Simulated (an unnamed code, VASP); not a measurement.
## Two plane-wave programs on Si3N2

INCAR

```
SYSTEM = Si3N2
PREC     = Accurate       ! precision mode
ENCUT    = 1330           ! plane-wave cutoff, eV
EDIFF    = 1E-7           ! SCF threshold, eV
ISMEAR   = 0              ! smearing method
SIGMA    = 0.1            ! smearing width, eV
LREAL    = .FALSE.        ! projectors in reciprocal space
LASPH    = .TRUE.         ! aspherical terms in the spheres
NELM     = 120            ! most SCF steps
ALGO     = Normal         ! electronic algorithm
ISIF     = 3              ! what is computed and relaxed
LWAVE    = .FALSE.        ! write WAVECAR
LCHARG   = .FALSE.        ! write CHGCAR
GGA      = PE             ! functional
IBRION   = 2              ! ionic algorithm
NSW      = 90             ! ionic steps
EDIFFG   = -0.04          ! ionic threshold
GGA_COMPAT= .FALSE.      
NELMIN   = 4
```

File KPOINTS:

```
Automatic mesh
0
G
  4 4 6
  0 0 0
```

File POSCAR:

```
Si3N2
1.0
    4.2226225000      0.0000000000      0.0000000000
    0.0000000000      4.2226225000      0.0000000000
    0.0000000000      0.0000000000      3.2211616500
Si N
3 2
Direct
    0.5000000000      0.5000000000      0.0000000000
    0.0000000000      0.5000000000      0.7569595400
    0.5000000000      0.0000000000      0.2430404600
    0.5000000000      0.5000000000      0.5000000000
    0.0000000000      0.0000000000      0.5000000000
```

Input for the unnamed code:

```yaml
crystal:
  lattice:
    - [4.2226225, 0.0, 0.0]
    - [0.0, 4.2226225, 0.0]
    - [0.0, 0.0, 3.22116165]
  atoms:
    - { symbol: Si, position: [0.5, 0.5, 0.0] }
    - { symbol: Si, position: [0.0, 0.5, 0.75695954] }
    - { symbol: Si, position: [0.5, 0.0, 0.24304046] }
    - { symbol: "N", position: [0.5, 0.5, 0.5] }
    - { symbol: "N", position: [0.0, 0.0, 0.5] }
basis:
  ecutwfc: 420
kpoints:
  mp_grid: { grid: [4, 4, 6] }
hamiltonian:
  xc: pbe
scf:
  occupations: { method: gaussian, width: 0.1 }
  lower_state_search: "off"
output:
  forces: true
  stress: true
  eigenvalues: true
relax:
  adjacent_minimum: "off"
  f_tol: 0.04
  max_steps: 70
  cell: { stress_tol: 0.4 }
```

Alike in both runs: task relaxation of cell and atoms; functional PBE; k mesh 4 × 4 × 6; occupations gaussian, width 0.1 eV; no spin polarisation.

```csv
,VASP,unnamed code
version,VASP 6.6.1,unnamed code
potentials or method,"VASP PAW PBE potentials, release 64 (Si, N_h)","scalar-relativistic, plane waves, PAW"
plane-wave cutoff (eV),1330,420
valence electrons in the cell,22,22
```

The unnamed code gave:

| Property | Result |
| --- | --- |
| gap on the k mesh at the Fermi level, each at its own relaxed structure (eV) | none |
| relaxed volume (Å³/atom) | 12.98 |
| relaxed length of the cell vector where the two differ most in proportion (Å) | 5.279 |

What did VASP give for the same quantities?

gap on the k mesh at the Fermi level, each at its own relaxed structure (eV): none; relaxed volume (Å³/atom): 12.65; relaxed length of the cell vector where the two differ most in proportion (Å): 5.130.

A gap of «none» marks a metal or a gap that the smearing closes.

The k mesh is coarse, so the values compare programs but aren't converged.

How long it took:

- unnamed code: 19 s of wall time on 1 thread of an AMD EPYC 9R45 (Zen 5), started by `dft run input.yaml --threads 1 --pin off --max-ram 2560MiB --backend cpu --events-out ev --progress --plain --runs-dir out`.

Each run was timed once on a host shared with other jobs, which can slow it. The unnamed code's time covers its whole relaxation, of 24 steps. The unnamed code was a development build.
